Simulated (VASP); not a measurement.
# C: single point with LDA

The system is C, a slab with vacuum.

```
C
1.0
     2.45200    0.00000    0.00000
    -1.22600    2.12349    0.00000
     0.00000    0.00000   28.00000
C
2
Cartesian
  0.0000 1.4157 14.0000
  1.2260 0.7078 14.0000
```

| Item | Value |
| --- | --- |
| Program | VASP 6.6.1 |
| Task | single point |
| Functional | LDA |
| Potentials or basis | VASP PAW LDA potentials, release 64 (C) |
| Cutoff | 520 eV |
| k mesh | 21 × 21 × 1 |
| Occupations | gaussian, width 0.1 eV |
| Spin | no spin polarisation |
| Dipole correction | yes |
| Further INCAR settings | ALGO = Normal; EDIFF = 1e-06; NBANDS = 11; NELMDL = -8 |

The band gap on the k mesh is zero (filled and empty bands touch).

Levels at points of the mesh, in eV from the Fermi level:
```tsv
k point	band 1	band 2	band 3	band 4	band 5	band 6	band 7	band 8	band 9
(0.00, 0.00, 0.00)	-19.43	-7.75	-3.03	-3.03	3.36	4.28	4.51	4.88	5.14
```

Run time: 100 s on 1 thread of Intel(R) Xeon(R) Processor (Emerald Rapids) (shared host), peak memory 0.22 GiB.
